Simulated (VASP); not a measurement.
# BC31 (a cell with a defect) in VASP: relaxation of the atoms with PBE

Aim: the relaxation of the atoms of BC31 (a cell with a defect) with PBE.

Everything below comes from runs of VASP 6.6.1. Logs are shortened: lines on timing, memory, paths and dates and some standing lists are left out, and cuts for length are marked.

### 1 The cell of the first run

The cell holds a defect, 32 atoms: a = 6.186 Å, b = 6.186 Å, c = 6.186 Å, α = 109.47°, β = 109.47°, γ = 109.47°.

### 2 Relaxation of the atoms, PBE

Contents of INCAR:

```
SYSTEM = BC31
  PREC = Accurate
  ENCUT = 520
  EDIFF = 1E-7
  ISMEAR = 0
  SIGMA = 0.01
  LREAL = Auto
  LASPH = .True.
  NELM = 120
  ALGO = Normal
  ISIF = 2
  LWAVE = .False.
  LCHARG = .False.
  GGA = PE
  IBRION = 2
  NSW = 100
  EDIFFG = -0.03
  NELECT = 128.0
  GGA_COMPAT = .False.
  NELMIN = 4
```

Contents of KPOINTS:

```
Automatic mesh
0
Gamma
  1 1 1
  0.25 0.25 0.25
```

Contents of POSCAR:

```
BC31
1.0
   -3.5716218700      3.5716218700      3.5716218700
    3.5716218700     -3.5716218700      3.5716218700
    3.5716218700      3.5716218700     -3.5716218700
C B
31 1
Direct
    0.0000000000      0.0000000000      0.0000000000
    0.0000000000      0.2500000000      0.7500000000
    0.0000000000      0.5000000000      0.5000000000
    0.0000000000      0.7500000000      0.2500000000
    0.2500000000      0.0000000000      0.7500000000
    0.2500000000      0.2500000000      0.5000000000
    0.2500000000      0.5000000000      0.2500000000
    0.2500000000      0.7500000000      0.0000000000
    0.5000000000      0.0000000000      0.5000000000
    0.5000000000      0.2500000000      0.2500000000
    0.5000000000      0.5000000000      0.0000000000
    0.5000000000      0.7500000000      0.7500000000
    0.7500000000      0.0000000000      0.2500000000
    0.7500000000      0.2500000000      0.0000000000
    0.7500000000      0.5000000000      0.7500000000
    0.7500000000      0.7500000000      0.5000000000
    0.0000000000      0.0000000000      0.7500000000
    0.0000000000      0.2500000000      0.5000000000
    0.0000000000      0.5000000000      0.2500000000
    0.0000000000      0.7500000000      0.0000000000
    0.2500000000      0.0000000000      0.5000000000
    0.2500000000      0.2500000000      0.2500000000
    0.2500000000      0.5000000000      0.0000000000
    0.2500000000      0.7500000000      0.7500000000
    0.5000000000      0.0000000000      0.2500000000
    0.5000000000      0.2500000000      0.0000000000
    0.5000000000      0.5000000000      0.7500000000
    0.7500000000      0.0000000000      0.0000000000
    0.7500000000      0.2500000000      0.7500000000
    0.7500000000      0.5000000000      0.5000000000
    0.7500000000      0.7500000000      0.2500000000
    0.5000000000      0.7500000000      0.5000000000
```

Potentials or basis: VASP PAW PBE potentials, release 64 (C, B).

Run with:

```console
cat potpaw_PBE.64/C/POTCAR potpaw_PBE.64/B/POTCAR > POTCAR
mpirun -np 1 vasp_std > vasp.out
```

OUTCAR:

```text
SYSTEM = BC31
   PREC = Accurate
   ENCUT = 520
   EDIFF = 1E-7
   ISMEAR = 0
   LREAL = Auto
   LASPH = .True.
   NELM = 120
   ISIF = 2
   GGA = PE
   IBRION = 2
   NSW = 100
   EDIFFG = -0.03
   NELECT = 128.0
   NELMIN = 4

 ion  position               nearest neighbor table
   1  0.000  0.000  0.000-  17 1.55  20 1.55  22 1.55  28 1.55
   2  0.000  0.250  0.750-  17 1.55  18 1.55  23 1.55  29 1.55
   3  0.000  0.500  0.500-  18 1.55  19 1.55  24 1.55  30 1.55
   4  0.000  0.750  0.250-  19 1.55  20 1.55  21 1.55  31 1.55
   5  0.250  0.000  0.750-  17 1.55  21 1.55  24 1.55  26 1.55
   6  0.250  0.250  0.500-  18 1.55  21 1.55  22 1.55  27 1.55
[... 24 lines left out ...]
  31  0.750  0.750  0.250-   4 1.55  11 1.55  13 1.55  16 1.55
  32  0.500  0.750  0.500-   7 1.55   9 1.55  12 1.55  16 1.55

  LATTYP: Found a body centered cubic cell.
 ALAT       =     7.1432437400

  Lattice vectors:

 A1 = (  -3.5716218700,   3.5716218700,   3.5716218700)
 A2 = (   3.5716218700,  -3.5716218700,   3.5716218700)
 A3 = (   3.5716218700,   3.5716218700,  -3.5716218700)

Analysis of symmetry for initial positions (statically):
=====================================================================
 Subroutine PRICEL returns:
 Original cell was already a primitive cell.

 Routine SETGRP: Setting up the symmetry group for a
 body centered cubic supercell.

 Subroutine GETGRP returns: Found 24 space group operations
 (whereof  2 operations were pure point group operations)
 out of a pool of 48 trial point group operations.

The static configuration has the point symmetry C_1h.
 The point group associated with its full space group is T_d .

Analysis of symmetry for dynamics (positions and initial velocities):
=====================================================================
 Subroutine PRICEL returns:
 Original cell was already a primitive cell.

 Routine SETGRP: Setting up the symmetry group for a
 body centered cubic supercell.

 Subroutine GETGRP returns: Found 24 space group operations
 (whereof  2 operations were pure point group operations)
 out of a pool of 48 trial point group operations.

The dynamic configuration has the point symmetry C_1h.
 The point group associated with its full space group is T_d .

 Subroutine INISYM returns: Found 24 space group operations
 (whereof  2 operations are pure point group operations),
 and found     1 'primitive' translations

----------------------------------------------------------------------------------------

                                     Primitive cell

  volume of cell :     182.2453

  direct lattice vectors                    reciprocal lattice vectors
    -3.571621870  3.571621870  3.571621870     0.000000000  0.139992423  0.139992423
     3.571621870 -3.571621870  3.571621870     0.139992423  0.000000000  0.139992423
     3.571621870  3.571621870 -3.571621870     0.139992423  0.139992423  0.000000000

  length of vectors
     6.186230544  6.186230544  6.186230544     0.197979183  0.197979183  0.197979183

  position of ions in fractional coordinates (direct lattice)
     0.000000000  0.000000000  0.000000000
     0.000000000  0.250000000  0.750000000
     0.000000000  0.500000000  0.500000000
     0.000000000  0.750000000  0.250000000
     0.250000000  0.000000000  0.750000000
     0.250000000  0.250000000  0.500000000
[... 24 lines left out ...]
     0.750000000  0.750000000  0.250000000
     0.500000000  0.750000000  0.500000000

  ion indices of the primitive-cell ions
   primitive index   ion index
                 1           1
                 2           2
                 3           3
                 4           4
                 5           5
                 6           6
[... 24 lines left out ...]
                31          31
                32          32

----------------------------------------------------------------------------------------

 KPOINTS: Automatic mesh

Automatic generation of k-mesh.
 Grid dimensions read from file:
 generate k-points for:    1    1    1

 Generating k-lattice:

  Cartesian coordinates                     Fractional coordinates (reciprocal lattice)
     0.000000000  0.139992423  0.139992423     1.000000000  0.000000000  0.000000000
     0.139992423  0.000000000  0.139992423     0.000000000  1.000000000  0.000000000
     0.139992423  0.139992423  0.000000000     0.000000000  0.000000000  1.000000000

  Length of vectors
     0.197979183  0.197979183  0.197979183

  Shift w.r.t. Gamma in fractional coordinates (k-lattice)
     0.250000000  0.250000000  0.250000000

 Subroutine IBZKPT returns following result:
 ===========================================

 Found      1 irreducible k-points:

 Following reciprocal coordinates:
            Coordinates               Weight
  0.250000  0.250000  0.250000      2.000000
   k-points           NKPTS =      1   k-points in BZ     NKDIM =      1   number of bands    NBANDS=     81
   number of dos      NEDOS =    301   number of ions     NIONS =     32
   total plane-waves  NPLWV = 110592
   dimension x,y,z NGX =    48 NGY =   48 NGZ =   48
   dimension x,y,z NGXF=    96 NGYF=   96 NGZF=   96
   ions per type =              31   1
   NGX,Y,Z   is equivalent  to a cutoff of  12.90, 12.90, 12.90 a.u.
   NGXF,Y,Z  is equivalent  to a cutoff of  25.80, 25.80, 25.80 a.u.
 SYSTEM =  BC31
   PREC   = accura    normal or accurate (medium, high low for compatibility)
   ISTART =      0    job   : 0-new  1-cont  2-samecut
   ICHARG =      2    charge: 1-file 2-atom 10-const
   ISPIN  =      1    spin polarized calculation?
   LNONCOLLINEAR =      F non collinear calculations
   LSORBIT =      F    spin-orbit coupling
   LASPH  =      T    aspherical Exc in radial PAW
   ENCUT  =  520.0 eV  38.22 Ry    6.18 a.u.  11.50 11.50 11.50*2*pi/ulx,y,z
   NELM   =    120;   NELMIN=  4; NELMDL= -5     # of ELM steps
   EDIFF  = 0.1E-06   stopping-criterion for ELM
   LREAL  =      T    real-space projection
   EDIFFG = -.3E-01   stopping-criterion for IOM
   NSW    =    100    number of steps for IOM
   IBRION =      2    ionic relax: 0-MD 1-quasi-New 2-CG
   NFREE  =      1    steps in history (QN), initial steepest desc. (CG)
   ISIF   =      2    stress and relaxation
   ISYM   =      2    0-nonsym 1-usesym 2-fastsym
   POTIM  = 0.5000    time-step for ionic-motion
   TEBEG  =    0.0;   TEEND  =   0.0 temperature during run
   PSTRESS=    0.0 pullay stress
   NELECT =     128.0000    total number of electrons
   NUPDOWN=      -1.0000    fix difference up-down
   EMIN   =  10.00;   EMAX   =-10.00  energy-range for DOS
   EFERMI =   0.00;   METHOD = LEGACY
   ISMEAR =     0;   SIGMA  =   0.01  broadening in eV -4-tet -1-fermi 0-gaus
   EFERMI_NEDOS =   21; number of points for ismear=-14 and -15
   IALGO  =     38    algorithm
   IMIX   =      4    mixing-type and parameters
     AMIX     =   0.40;   BMIX     =  1.00
     AMIX_MAG =   1.60;   BMIX_MAG =  1.00
  volume/ion in A,a.u.               =       5.70        38.43
  Fermi-wavevector in a.u.,A,eV,Ry     =   1.455211  2.749950 28.812235  2.117640
  Thomas-Fermi vector in A             =   2.572272
   LORBIT       =      0    0 simple, 1 ext, 2 COOP (PROOUT), +10 PAW based schemes
   GGA     = PE    functional components
   LHFCALC =     F    Hartree Fock is set to
   AEXX    =    0.0000 exact exchange contribution
   IVDW    =     0    specifies the selected vdW correction
   LEPSILON=     F    determine dielectric tensor
   LRPA    =     F    only Hartree local field effects (RPA)
 conjugate gradient relaxation of ions
 non-spin polarized calculation
 Gauss-broadening in eV      SIGMA  =   0.01
  energy-cutoff  :      520.00
  volume of cell :      182.25
 maximum number of plane-waves:      4904
 NGX is ok and might be reduce to    48

--------------------------------------- Ionic step        1  -------------------------------------------

 number of electron     128.0000031 magnetization

 Free energy of the ion-electron system (eV)
  ---------------------------------------------------
  ext. energy  EPLUGINS =         0.00000000
  ---------------------------------------------------
  free energy    TOTEN  =      -276.51969288 eV

  energy without entropy =     -276.51969288  energy(sigma->0) =     -276.51969288

------------------------ aborting loop because EDIFF is reached ----------------------------------------

  FORCE on cell =-STRESS in cart. coord.  units (eV):
  Direction    XX          YY          ZZ          XY          YZ          ZX
  --------------------------------------------------------------------------------------
  -------------------------------------------------------------------------------------
  Total       18.7684443     18.7684443     18.7684443      0.0000000      0.0000000     -0.0000000
  in kB      164.9994310    164.9994310    164.9994310      0.0000000      0.0000000     -0.0000000
  external PRESSURE =     164.9994310 kB  Pullay stress =       0.0000000 kB

 VOLUME and BASIS-vectors are now :
 -----------------------------------------------------------------------------
  energy-cutoff  :      520.00
  volume of cell :      182.25
      direct lattice vectors                 reciprocal lattice vectors
    -3.571621870  3.571621870  3.571621870     0.000000000  0.139992423  0.139992423
     3.571621870 -3.571621870  3.571621870     0.139992423  0.000000000  0.139992423
     3.571621870  3.571621870 -3.571621870     0.139992423  0.139992423  0.000000000
[... 363 lines left out ...]
      0.88725      0.90231      4.47019         0.011726      0.024721     -0.011726
      2.67872      0.89291      2.67872        -0.000000      0.000000     -0.000000
 -----------------------------------------------------------------------------------
    total drift:                                0.000000      0.000000      0.000000

  FREE ENERGIE OF THE ION-ELECTRON SYSTEM (eV)
  ---------------------------------------------------
  free  energy   TOTEN  =      -276.6666296994 eV

  energy  without entropy=     -276.6666296994  energy(sigma->0) =     -276.66662970

--------------------------------------- Ionic step        7  -------------------------------------------

 number of electron     128.0000022 magnetization

 Free energy of the ion-electron system (eV)
  ---------------------------------------------------
  ext. energy  EPLUGINS =         0.00000000
  ---------------------------------------------------
  free energy    TOTEN  =      -276.66699303 eV

  energy without entropy =     -276.66699303  energy(sigma->0) =     -276.66699303

 E-fermi :   8.7367     XC(G=0): -13.2432

 val. band max:        8.6859791589   @ k =   0.2500   0.2500   0.2500
 cond. band min:      15.4751602141   @ k =   0.2500   0.2500   0.2500
 fundamental gap:      6.7891810552
 Fermi energy:         8.7367412341

 k-point     1 :       0.2500    0.2500    0.2500
  band No.  band energies     occupation
      1     -10.2343      2.00000
      2     -10.2343      2.00000
      3     -10.2343      2.00000
      4      -9.5926      2.00000
      5      -5.9782      2.00000
      6      -5.9782      2.00000
[... 68 lines left out ...]
     75      15.8565      0.00000
     76      16.3320      0.00000
 [bands above 76 left out]

------------------------ aborting loop because EDIFF is reached ----------------------------------------

  FORCE on cell =-STRESS in cart. coord.  units (eV):
  Direction    XX          YY          ZZ          XY          YZ          ZX
  --------------------------------------------------------------------------------------
  -------------------------------------------------------------------------------------
  Total       18.9604720     18.9604720     18.9604720      0.0000000     -0.0000000     -0.0000000
  in kB      166.6876079    166.6876079    166.6876079      0.0000000     -0.0000000     -0.0000000
  external PRESSURE =     166.6876079 kB  Pullay stress =       0.0000000 kB

 VOLUME and BASIS-vectors are now :
 -----------------------------------------------------------------------------
  energy-cutoff  :      520.00
  volume of cell :      182.25
      direct lattice vectors                 reciprocal lattice vectors
    -3.571621870  3.571621870  3.571621870     0.000000000  0.139992423  0.139992423
     3.571621870 -3.571621870  3.571621870     0.139992423  0.000000000  0.139992423
     3.571621870  3.571621870 -3.571621870     0.139992423  0.139992423  0.000000000
[... 33 lines left out ...]
      0.88774      0.90325      4.46970        -0.003992      0.004063      0.003992
      2.67872      0.89291      2.67872        -0.000000     -0.000000      0.000000
 -----------------------------------------------------------------------------------
    total drift:                               -0.000000     -0.000000     -0.000000

  FREE ENERGIE OF THE ION-ELECTRON SYSTEM (eV)
  ---------------------------------------------------
  free  energy   TOTEN  =      -276.6669930274 eV

  energy  without entropy=     -276.6669930274  energy(sigma->0) =     -276.66699303

 reached required accuracy - stopping structural energy minimisation
```

It took 5.3 min on 1 thread of Intel Xeon 8481C, shared host; peak memory 0.32 GiB.

What came out:

```
Free energy                  : -276.6670 eV
Energy gained by relaxing    : 4.6 meV/atom
Ionic steps                  : 7
Largest force after relaxing : 0.009 eV/Å
```

Forces in eV/Å, atoms in the order of the input:
```
C    0.000  0.009  0.000
C    0.000  0.000  0.009
C    0.000  0.000 -0.009
C    0.000 -0.009  0.000
C    0.009  0.000  0.000
C    0.000  0.000 -0.009
C   -0.005 -0.005 -0.005
C    0.000 -0.009  0.000
C    0.005 -0.005  0.005
C   -0.009  0.000  0.000
C   -0.009  0.000  0.000
C    0.005  0.005 -0.005
C    0.000  0.000  0.009
C    0.009  0.000  0.000
C    0.000  0.009  0.000
C   -0.005  0.005  0.005
C   -0.004  0.004  0.004
C    0.000  0.000  0.000
C   -0.004 -0.004 -0.004
C    0.000  0.000  0.000
C    0.004 -0.004  0.004
C   -0.004 -0.004 -0.004
C   -0.004 -0.004 -0.004
C    0.004  0.004 -0.004
C    0.004 -0.004  0.004
C    0.000  0.000  0.000
C    0.004  0.004 -0.004
C    0.004  0.004 -0.004
C    0.004 -0.004  0.004
C   -0.004  0.004  0.004
C   -0.004  0.004  0.004
B    0.000  0.000  0.000
```

The path:
```tsv
step	energy change (eV)	largest force (eV/Å)	pressure (GPa)
1	0.0000	1.6171	16.50
2	0.0513	2.0050	17.00
3	-0.1270	0.2817	16.54
4	-0.1337	0.2562	16.81
5	-0.1469	0.0323	16.68
6	-0.1469	0.0303	16.68
7	-0.1473	0.0088	16.67
```

Final structure:
```cif
data_structure
_symmetry_space_group_name_H-M 'P 1'
_symmetry_Int_Tables_number 1
_cell_length_a 6.1862
_cell_length_b 6.1862
_cell_length_c 6.1862
_cell_angle_alpha 109.471
_cell_angle_beta 109.471
_cell_angle_gamma 109.471
_cell_volume 182.25
loop_
_atom_site_label
_atom_site_type_symbol
_atom_site_fract_x
_atom_site_fract_y
_atom_site_fract_z
_atom_site_occupancy
C1 C 0.99947 0.99864 0.99947 1
C2 C 0.99947 0.24947 0.74864 1
C3 C 0.00053 0.49917 0.50000 1
C4 C 0.00053 0.75000 0.24917 1
C5 C 0.25135 0.00083 0.75083 1
C6 C 0.24917 0.25053 0.50000 1
C7 C 0.24382 0.49382 0.24382 1
C8 C 0.24917 0.75000 0.00053 1
C9 C 0.50000 0.00618 0.50000 1
C10 C 0.50000 0.25053 0.24917 1
C11 C 0.50000 0.49917 0.00053 1
C12 C 0.50000 0.75000 0.75618 1
C13 C 0.75083 0.00083 0.25135 1
C14 C 0.74864 0.24947 0.99947 1
C15 C 0.75083 0.50136 0.75083 1
C16 C 0.75618 0.75000 0.50000 1
C17 C 0.00145 0.99928 0.74928 1
C18 C 0.00000 0.25000 0.50000 1
C19 C 0.99855 0.49783 0.24783 1
C20 C 0.00000 0.75000 0.00000 1
C21 C 0.25072 0.00217 0.50000 1
C22 C 0.24783 0.24855 0.24783 1
C23 C 0.24783 0.49783 0.99855 1
C24 C 0.25072 0.75000 0.75217 1
C25 C 0.50000 0.00217 0.25072 1
C26 C 0.50000 0.25000 0.00000 1
C27 C 0.50000 0.50072 0.75217 1
C28 C 0.74928 0.99928 0.00145 1
C29 C 0.74928 0.25145 0.74928 1
C30 C 0.75217 0.50072 0.50000 1
C31 C 0.75217 0.75000 0.25072 1
B1 B 0.50000 0.75000 0.50000 1
```

Levels at points of the mesh, in eV from the Fermi level:
```tsv
k point	band 61	band 62	band 63	band 64	band 65	band 66	band 67	band 68
(0.25, 0.25, 0.25)	-0.94	-0.05	-0.05	-0.05	6.74	6.74	6.74	6.90
```

Caveat: the k points lie up to 1.24 Å⁻¹ apart, too coarse for converged energies, forces and pressures; the cell carries a net charge on a neutralising background, which shifts energy and pressure; the cell is charged against a uniform background, so pressure and absolute levels hang on convention.
